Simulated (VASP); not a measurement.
# GaAs (Cmcm) in VASP: notebook

Aim: see how the results for GaAs move with the level of theory and the settings. Levels: r2SCAN+rVV10, PBEsol. Tasks: single point, relaxation of cell and atoms.

Everything below comes from runs of VASP 6.6.1. Logs are shortened: lines on timing, memory, paths and dates and some standing lists are left out, and cuts for length are marked.

### Step 1. The cell of the first run

The structure is orthorhombic, space group Cmcm (No. 63). Conventional cell: a = 3.595 Å, b = 12.427 Å, c = 3.605 Å, α = 90.00°, β = 90.00°, γ = 90.00°. Within 3.4 Å of Ga (site symmetry m2m) lie 5 As at 2.61 to 2.62 Å and 4 Ga at 3.22 Å. As (site symmetry m2m) has 5 Ga at 2.61 to 2.62 Å and 6 As at 3.47 to 3.60 Å within 3.7 Å.

### Step 2. Single point, r2SCAN+rVV10

The input, POSCAR:

```
GaAs
1.0
    1.7975454150     -6.2136000515      0.0000000000
    1.7975454150      6.2136000515      0.0000000000
    0.0000000000      0.0000000000      3.6046506719
Ga As
2 2
Direct
    0.3293055841      0.6706944159      0.7500000000
    0.6706944159      0.3293055841      0.2500000000
    0.8805007859      0.1194992141      0.2500000000
    0.1194992141      0.8805007859      0.7500000000
```

The input, INCAR.step1:

```
SYSTEM = GaAs
ALGO = Normal
EDIFF = 1E-4
ENCUT = 520
GGA = PE
ISMEAR = -1
LASPH = .TRUE.
LCHARG = .FALSE.
LREAL = .FALSE.
LWAVE = .TRUE.
NBANDS = 26
NELM = 80
PREC = Accurate
SIGMA = 0.03
```

The input, INCAR.step2:

```
SYSTEM = GaAs
ALGO = Normal
BPARAM = 11.95
CPARAM = 0.0093
EDIFF = 1E-6
ENCUT = 520
ISIF = 2
ISMEAR = -1
ISTART = 1
IVDW_NL = 2
LASPH = .TRUE.
LCHARG = .FALSE.
LMIXTAU = .TRUE.
LREAL = .FALSE.
LUSE_VDW = .TRUE.
LWAVE = .FALSE.
METAGGA = R2SCAN
NBANDS = 26
NELM = 80
PREC = Accurate
SIGMA = 0.03
```

The input, KPOINTS:

```
k-points
0
G
  8 8 8
  0 0 0
```

Potentials or basis: VASP PAW PBE potentials, release 64 (Ga_d, As).

On the command line:

```sh
$ cat potpaw_PBE.64/Ga_d/POTCAR potpaw_PBE.64/As/POTCAR > POTCAR
$ cp INCAR.step1 INCAR
$ mpirun -np 1 vasp_std > vasp.out
$ cp INCAR.step2 INCAR
$ mpirun -np 1 vasp_std > vasp.out
```

OUTCAR:

```text
SYSTEM = GaAs
   BPARAM = 11.95
   EDIFF = 1E-6
   ENCUT = 520
   ISIF = 2
   ISMEAR = -1
   ISTART = 1
   IVDW_NL = 2
   LASPH = .TRUE.
   LREAL = .FALSE.
   METAGGA = R2SCAN
   NELM = 80
   PREC = Accurate

 ion  position               nearest neighbor table
   1  0.329  0.671  0.750-   4 2.61   3 2.62   3 2.62   3 2.62   3 2.62
   2  0.671  0.329  0.250-   3 2.61   4 2.62   4 2.62   4 2.62   4 2.62
   3  0.881  0.119  0.250-   2 2.61   1 2.62   1 2.62   1 2.62   1 2.62
   4  0.119  0.881  0.750-   1 2.61   2 2.62   2 2.62   2 2.62   2 2.62

  LATTYP: Found a base centered orthorhombic cell.
 ALAT       =     3.5950908300
 B/A-ratio  =     3.4567138052
 C/A-ratio  =     1.0026591378

  Lattice vectors:

 A1 = (   1.7975454150,  -6.2136000515,   0.0000000000)
 A2 = (   1.7975454150,   6.2136000515,   0.0000000000)
 A3 = (   0.0000000000,   0.0000000000,   3.6046506719)

Analysis of symmetry for initial positions (statically):
=====================================================================
 Subroutine PRICEL returns:
 Original cell was already a primitive cell.

 Routine SETGRP: Setting up the symmetry group for a
 base centered orthorhombic supercell.

 Subroutine GETGRP returns: Found  8 space group operations
 (whereof  4 operations were pure point group operations)
 out of a pool of  8 trial point group operations.

The static configuration has the point symmetry C_2h.
 The point group associated with its full space group is D_2h.

Analysis of symmetry for dynamics (positions and initial velocities):
=====================================================================
 Subroutine PRICEL returns:
 Original cell was already a primitive cell.

 Routine SETGRP: Setting up the symmetry group for a
 base centered orthorhombic supercell.

 Subroutine GETGRP returns: Found  8 space group operations
 (whereof  4 operations were pure point group operations)
 out of a pool of  8 trial point group operations.

The dynamic configuration has the point symmetry C_2h.
 The point group associated with its full space group is D_2h.

 Subroutine INISYM returns: Found  8 space group operations
 (whereof  4 operations are pure point group operations),
 and found     1 'primitive' translations

----------------------------------------------------------------------------------------

                                     Primitive cell

  volume of cell :      80.5223

  direct lattice vectors                    reciprocal lattice vectors
     1.797545415 -6.213600052  0.000000000     0.278157089 -0.080468649  0.000000000
     1.797545415  6.213600052  0.000000000     0.278157089  0.080468649  0.000000000
     0.000000000  0.000000000  3.604650672     0.000000000  0.000000000  0.277419393

  length of vectors
     6.468384274  6.468384274  3.604650672     0.289562721  0.289562721  0.277419393

  position of ions in fractional coordinates (direct lattice)
     0.329305584  0.670694416  0.750000000
     0.670694416  0.329305584  0.250000000
     0.880500786  0.119499214  0.250000000
     0.119499214  0.880500786  0.750000000

  ion indices of the primitive-cell ions
   primitive index   ion index
                 1           1
                 2           2
                 3           3
                 4           4

----------------------------------------------------------------------------------------

 KPOINTS: k-points

Automatic generation of k-mesh.
 Grid dimensions read from file:
 generate k-points for:    8    8    8

 Generating k-lattice:

  Cartesian coordinates                     Fractional coordinates (reciprocal lattice)
     0.034769636 -0.010058581  0.000000000     0.125000000  0.000000000  0.000000000
     0.034769636  0.010058581  0.000000000     0.000000000  0.125000000  0.000000000
     0.000000000  0.000000000  0.034677424     0.000000000  0.000000000  0.125000000

  Length of vectors
     0.036195340  0.036195340  0.034677424

  Shift w.r.t. Gamma in fractional coordinates (k-lattice)
     0.000000000  0.000000000  0.000000000

 Subroutine IBZKPT returns following result:
 ===========================================

 Found    105 irreducible k-points:

 Following reciprocal coordinates:
            Coordinates               Weight
  0.000000  0.000000  0.000000      1.000000
  0.125000  0.000000  0.000000      4.000000
  0.250000  0.000000  0.000000      4.000000
  0.375000 -0.000000  0.000000      4.000000
  0.500000  0.000000  0.000000      2.000000
  0.125000  0.125000  0.000000      2.000000
[... 16 lines left out ...]
  0.125000  0.000000  0.125000      8.000000
  0.250000  0.000000  0.125000      8.000000
 [... further k-points ...]
   k-points           NKPTS =    105   k-points in BZ     NKDIM =    105   number of bands    NBANDS=     26
   number of dos      NEDOS =    301   number of ions     NIONS =      4
   total plane-waves  NPLWV =  64512
   dimension x,y,z NGX =    48 NGY =   48 NGZ =   28
   dimension x,y,z NGXF=    96 NGYF=   96 NGZF=   56
   ions per type =               2   2
   NGX,Y,Z   is equivalent  to a cutoff of  12.34, 12.34, 12.91 a.u.
   NGXF,Y,Z  is equivalent  to a cutoff of  24.67, 24.67, 25.83 a.u.
 SYSTEM =  GaAs
   PREC   = accura    normal or accurate (medium, high low for compatibility)
   ISTART =      1    job   : 0-new  1-cont  2-samecut
   ICHARG =      0    charge: 1-file 2-atom 10-const
   ISPIN  =      1    spin polarized calculation?
   LNONCOLLINEAR =      F non collinear calculations
   LSORBIT =      F    spin-orbit coupling
   LASPH  =      T    aspherical Exc in radial PAW
   ENCUT  =  520.0 eV  38.22 Ry    6.18 a.u.  12.03 12.03  6.70*2*pi/ulx,y,z
   NELM   =     80;   NELMIN=  2; NELMDL=  0     # of ELM steps
   EDIFF  = 0.1E-05   stopping-criterion for ELM
   LREAL  =      F    real-space projection
   EDIFFG = 0.1E-04   stopping-criterion for IOM
   NSW    =      0    number of steps for IOM
   IBRION =     -1    ionic relax: 0-MD 1-quasi-New 2-CG
   NFREE  =      0    steps in history (QN), initial steepest desc. (CG)
   ISIF   =      2    stress and relaxation
   ISYM   =      2    0-nonsym 1-usesym 2-fastsym
   POTIM  = 0.5000    time-step for ionic-motion
   TEBEG  =    0.0;   TEEND  =   0.0 temperature during run
   PSTRESS=    0.0 pullay stress
   NELECT =      36.0000    total number of electrons
   NUPDOWN=      -1.0000    fix difference up-down
   EMIN   =  10.00;   EMAX   =-10.00  energy-range for DOS
   EFERMI =   0.00;   METHOD = LEGACY
   ISMEAR =    -1;   SIGMA  =   0.03  broadening in eV -4-tet -1-fermi 0-gaus
   EFERMI_NEDOS =   21; number of points for ismear=-14 and -15
   IALGO  =     38    algorithm
   IMIX   =      4    mixing-type and parameters
     AMIX     =   0.40;   BMIX     =  1.00
     AMIX_MAG =   1.60;   BMIX_MAG =  1.00
  volume/ion in A,a.u.               =      20.13       135.85
  Fermi-wavevector in a.u.,A,eV,Ry     =   1.251806  2.365570 21.320563  1.567017
  Thomas-Fermi vector in A             =   2.385736
   LORBIT       =      0    0 simple, 1 ext, 2 COOP (PROOUT), +10 PAW based schemes
   METAGGA = R2SCAN    functional components
   LHFCALC =     F    Hartree Fock is set to
   AEXX    =    0.0000 exact exchange contribution
   IVDW_NL    =     2    kernel type
   BPARAM     =11.9500
   IVDW    =     0    specifies the selected vdW correction
   LEPSILON=     F    determine dielectric tensor
   LRPA    =     F    only Hartree local field effects (RPA)
 non-spin polarized calculation
  energy-cutoff  :      520.00
  volume of cell :       80.52
 maximum number of plane-waves:      2189
   NGX = 25   NGY = 25   NGZ = 13

 number of electron      36.0000003 magnetization

 Free energy of the ion-electron system (eV)
  ---------------------------------------------------
  ext. energy  EPLUGINS =         0.00000000
  ---------------------------------------------------
  free energy    TOTEN  =       -51.10636857 eV

  energy without entropy =      -51.09842238  energy(sigma->0) =      -51.10239548

 E-fermi :   4.7784     XC(G=0): -11.1015

 val. band max:        4.7695734375   @ k =  -0.3750   0.3750   0.1250
 cond. band min:       4.7855372668   @ k =   0.5000   0.5000   0.1250
 fundamental gap:      0.0159638293
 Fermi energy:         4.7784379290

 k-point     1 :       0.0000    0.0000    0.0000
  band No.  band energies     occupation
      1     -10.7837      2.00000
      2     -10.6178      2.00000
      3     -10.6030      2.00000
      4     -10.5753      2.00000
      5     -10.5737      2.00000
      6     -10.5595      2.00000
[... 18 lines left out ...]
     25      11.8230      0.00000
     26      12.8839      0.00000

 k-point     2 :       0.1250    0.0000    0.0000
  band No.  band energies     occupation
      1     -10.7660      2.00000
      2     -10.6122      2.00000
      3     -10.6110      2.00000
      4     -10.5817      2.00000
      5     -10.5741      2.00000
      6     -10.5599      2.00000
[... 18 lines left out ...]
     25      12.0688      0.00000
     26      12.9777      0.00000

 k-point     3 :       0.2500    0.0000    0.0000
  band No.  band energies     occupation
      1     -10.7220      2.00000
      2     -10.6309      2.00000
      3     -10.6023      2.00000
      4     -10.5949      2.00000
      5     -10.5729      2.00000
      6     -10.5707      2.00000
[... 18 lines left out ...]
     25      12.0029      0.00000
     26      12.4412      0.00000

 k-point     4 :       0.3750   -0.0000    0.0000
  band No.  band energies     occupation
      1     -10.6722      2.00000
      2     -10.6445      2.00000
      3     -10.6274      2.00000
      4     -10.5980      2.00000
      5     -10.5812      2.00000
      6     -10.5542      2.00000
[... 18 lines left out ...]
     25      10.5575      0.00000
     26      11.9590      0.00000

 k-point     5 :       0.5000    0.0000    0.0000
  band No.  band energies     occupation
      1     -10.6440      2.00000
      2     -10.6437      2.00000
      3     -10.6332      2.00000
      4     -10.6283      2.00000
      5     -10.5682      2.00000
      6     -10.5662      2.00000
[... 18 lines left out ...]
     25      10.8388      0.00000
     26      11.0215      0.00000

 k-point     6 :       0.1250    0.1250    0.0000
  band No.  band energies     occupation
      1     -10.7215      2.00000
      2     -10.6308      2.00000
      3     -10.6023      2.00000
      4     -10.5948      2.00000
      5     -10.5728      2.00000
      6     -10.5703      2.00000
[... 427 lines left out ...]
 k-point    21 :       0.5000    0.5000    0.0000
  band No.  band energies     occupation
      1     -10.7875      2.00000
      2     -10.6178      2.00000
      3     -10.6032      2.00000
      4     -10.5749      2.00000
      5     -10.5738      2.00000
      6     -10.5591      2.00000
[... 18 lines left out ...]
     25      12.5702      0.00000
     26      13.0604      0.00000

 k-point    22 :       0.0000    0.0000    0.1250
  band No.  band energies     occupation
      1     -10.7664      2.00000
      2     -10.6123      2.00000
      3     -10.6111      2.00000
      4     -10.5808      2.00000
      5     -10.5756      2.00000
      6     -10.5619      2.00000
[... 18 lines left out ...]
     25      12.4681      0.00000
     26      13.2279      0.00000

 k-point    23 :       0.1250    0.0000    0.1250
  band No.  band energies     occupation
      1     -10.7514      2.00000
      2     -10.6260      2.00000
      3     -10.6051      2.00000
      4     -10.5867      2.00000
      5     -10.5767      2.00000
      6     -10.5542      2.00000
[... 18 lines left out ...]
     25      11.8108      0.00000
     26      12.2754      0.00000

 k-point    24 :       0.2500    0.0000    0.1250
  band No.  band energies     occupation
      1     -10.7164      2.00000
      2     -10.6527      2.00000
      3     -10.6056      2.00000
      4     -10.5939      2.00000
      5     -10.5697      2.00000
      6     -10.5628      2.00000
[... 18 lines left out ...]
     25      11.3605      0.00000
     26      13.4252      0.00000

 [... further k-points ...]

------------------------ aborting loop because EDIFF is reached ----------------------------------------

  FORCE on cell =-STRESS in cart. coord.  units (eV):
  Direction    XX          YY          ZZ          XY          YZ          ZX
  --------------------------------------------------------------------------------------
  -------------------------------------------------------------------------------------
  Total        0.5005876     -0.2605028      0.8001342      0.0000000      0.0000000      0.0000000
  in kB        9.9603437     -5.1833040     15.9205131      0.0000000      0.0000000      0.0000000
  external PRESSURE =       6.8991843 kB  Pullay stress =       0.0000000 kB

 VOLUME and BASIS-vectors are now :
 -----------------------------------------------------------------------------
  energy-cutoff  :      520.00
  volume of cell :       80.52
      direct lattice vectors                 reciprocal lattice vectors
     1.797545415 -6.213600052  0.000000000     0.278157089 -0.080468649  0.000000000
     1.797545415  6.213600052  0.000000000     0.278157089  0.080468649  0.000000000
     0.000000000  0.000000000  3.604650672     0.000000000  0.000000000  0.277419393

 POSITION                                       TOTAL-FORCE (eV/Angst)
 -----------------------------------------------------------------------------------
      1.79755      2.12125      2.70349         0.000000      0.034958     -0.000000
      1.79755     -2.12125      0.90116         0.000000     -0.034958      0.000000
      1.79755     -4.72856      0.90116         0.000000      0.041207     -0.000000
      1.79755      4.72856      2.70349         0.000000     -0.041207     -0.000000
 -----------------------------------------------------------------------------------
    total drift:                                0.000000     -0.000000      0.000000

  FREE ENERGIE OF THE ION-ELECTRON SYSTEM (eV)
  ---------------------------------------------------
  free  energy   TOTEN  =       -51.1063685740 eV

  energy  without entropy=      -51.0984223835  energy(sigma->0) =      -51.10239548
```

Run time: 12 min. Hardware: 1 thread of AMD EPYC 9R45 (Zen 5), shared host; peak memory 0.59 GiB.

What came out:

| Property | Result |
| --- | --- |
| Free energy | -51.1064 eV |
| Pressure | 0.7 GPa |
| Largest force | 0.041 eV/Å |
| Band gap on the k mesh | zero (bands 18 and 19 overlap by 2.43 eV) |

Forces in eV/Å, atoms in the order of the input:
```
Ga   0.000  0.035  0.000
Ga   0.000 -0.035  0.000
As   0.000  0.041  0.000
As   0.000 -0.041  0.000
```

Stress tensor (GPa, compression positive):
```
 1.00  0.00  0.00
 0.00 -0.52  0.00
 0.00  0.00  1.59
```

Levels at points of the mesh, in eV from the Fermi level:
```csv
k point,band 15,band 16,band 17,band 18,band 19,band 20,band 21,band 22
"(0.00, 0.00, 0.00)",-1.76,-1.67,-0.63,-0.12,0.62,1.00,4.84,4.91
"(0.50, 0.00, 0.00)",-2.91,-1.79,0.43,0.94,3.31,3.52,3.92,4.01
"(0.50, 0.50, 0.00)",-1.97,-1.71,-1.53,-0.72,-0.11,1.04,4.66,5.79
"(0.00, 0.00, 0.50)",-3.22,-3.22,0.76,0.76,3.92,3.92,4.08,4.08
"(0.50, 0.00, 0.50)",-4.54,-4.54,-3.87,-3.87,-0.50,-0.50,3.51,3.51
"(0.50, 0.50, 0.50)",-1.38,-1.38,0.68,0.68,2.10,2.10,3.73,3.73
```

Caveat: the PAW data sets were made with another functional, which shifts forces and pressure a little.

### Step 3. Relaxation of cell and atoms, PBEsol

This run uses another cell than the first one, of 23.77 Å³/atom.

The input, INCAR:

```
SYSTEM = GaAs
PREC = Accurate
ENCUT = 600
EDIFF = 1E-6
ISMEAR = -1
SIGMA = 0.03
LREAL = .FALSE.
LASPH = .TRUE.
NELM = 80
ALGO = Normal
ISIF = 3
LWAVE = .FALSE.
LCHARG = .FALSE.
GGA = PS
IBRION = 2
NSW = 100
EDIFFG = -0.01
```

The input, KPOINTS:

```
Automatic mesh
0
G
  6 6 6
  0 0 0
```

The input, POSCAR:

```
GaAs
1.0
    1.9592578300     -5.6061825900      0.0000000000
    1.9592578300      5.6061825900      0.0000000000
    0.0000000000      0.0000000000      4.3273893600
Ga As
2 2
Direct
    0.3868549800      0.6131450200      0.7500000000
    0.6131450200      0.3868549800      0.2500000000
    0.8565043900      0.1434956100      0.2500000000
    0.1434956100      0.8565043900      0.7500000000
```

Potentials or basis: VASP PAW PBE potentials, release 64 (Ga_d, As).

On the command line:

```sh
$ cat potpaw_PBE.64/Ga_d/POTCAR potpaw_PBE.64/As/POTCAR > POTCAR
$ mpirun -np 1 vasp_std > vasp.out
```

Run time: 41 min. Hardware: 1 thread of AMD EPYC 9R45 (Zen 5), shared host; peak memory 0.35 GiB.

It converged, with:

```yaml
Free_energy: -16.9205 eV
Relaxed_volume: 19.69 Å³/atom
Relaxed_cell: a = 6.368 Å, b = 6.368 Å, c = 3.591 Å, α = 90.00°, β = 90.00°, γ = 147.26°
Space_group_after_relaxing_to_0.1_Å: Cmcm (No. 63)
Energy_gained_by_relaxing: 362.9 meV/atom
Ionic_steps: 43
Pressure_after_relaxing: 0.0 GPa
Largest_force_after_relaxing: 0.009 eV/Å
Band_gap_on_the_k_mesh: zero (bands 18 and 19 overlap by 2.29 eV)
```

Forces on the atoms (eV/Å):
```
Ga   0.000  0.000  0.000
Ga   0.000  0.000  0.000
As   0.000 -0.009  0.000
As   0.000  0.009  0.000
```

Step by step:
| step | energy change (eV) | largest force (eV/Å) | pressure (GPa) | volume (Å³) |
| --- | --- | --- | --- | --- |
| 1 | 0.0000 | 0.3841 | -10.60 | 95.06 |
| 3 | -0.9132 | 0.5000 | 0.62 | 74.44 |
| 5 | -0.9976 | 0.2428 | 1.98 | 73.57 |
| 7 | -1.0235 | 0.3352 | -0.77 | 76.44 |
| 9 | -1.0628 | 0.3259 | 0.07 | 76.17 |
| 11 | -1.0432 | 0.3660 | 4.94 | 74.43 |
| 13 | -1.1020 | 0.3373 | 2.18 | 75.61 |
| 15 | -1.1500 | 0.2742 | 1.05 | 77.15 |
| 17 | -1.1647 | 0.3922 | 0.40 | 78.24 |
| 19 | -1.2406 | 0.3457 | -0.90 | 80.24 |
| 21 | -1.3139 | 0.1429 | -2.65 | 82.73 |
| 23 | -1.2861 | 0.5795 | -0.37 | 78.59 |
| 25 | -1.4052 | 0.2476 | -0.79 | 79.79 |
| 27 | -1.4236 | 0.1318 | 1.11 | 77.90 |
| 29 | -1.4455 | 0.0158 | 0.49 | 78.46 |
| 31 | -1.4468 | 0.0723 | 0.17 | 78.71 |
| 33 | -1.4497 | 0.0331 | -0.05 | 78.88 |
| 35 | -1.4502 | 0.0145 | -0.17 | 79.02 |
| 37 | -1.4510 | 0.0315 | 0.09 | 78.71 |
| 39 | -1.4511 | 0.0382 | 0.15 | 78.61 |
| 41 | -1.4513 | 0.0263 | 0.15 | 78.62 |
| 43 | -1.4514 | 0.0094 | -0.03 | 78.76 |

Final structure:
```yaml
crystal:
  lattice:
    - [1.79469, -6.11031, 0.00000]
    - [1.79469, 6.11031, 0.00000]
    - [0.00000, 0.00000, 3.59112]
  atoms:
    - { symbol: Ga, position: [0.32832, 0.67168, 0.75000] }
    - { symbol: Ga, position: [0.67168, 0.32832, 0.25000] }
    - { symbol: As, position: [0.88629, 0.11371, 0.25000] }
    - { symbol: As, position: [0.11371, 0.88629, 0.75000] }
```

Levels at points of the mesh, in eV from the Fermi level:
```
           k point  band 16  band 17  band 18  band 19  band 20  band 21
(0.00, 0.00, 0.00)    -1.51    -0.69     0.02     0.27     0.99     4.12
(0.50, 0.00, 0.00)    -1.90     0.30     1.02     2.80     3.01     3.52
(0.50, 0.50, 0.00)    -1.80    -1.50    -0.78    -0.01     0.85     4.11
(0.00, 0.00, 0.50)    -3.50     0.73     0.73     3.53     3.53     3.80
(0.50, 0.00, 0.50)    -4.49    -3.82    -3.82    -0.56    -0.56     2.80
(0.50, 0.50, 0.50)    -1.32     0.62     0.62     1.43     1.43     3.29
```

Caveat: the volume moved by over 15 % at a fixed basis, so the end points are rough; the PAW data sets were made with another functional, which shifts forces and pressure a little.

The gap in the log of VASP goes by the Fermi energy; the results here count the filled bands.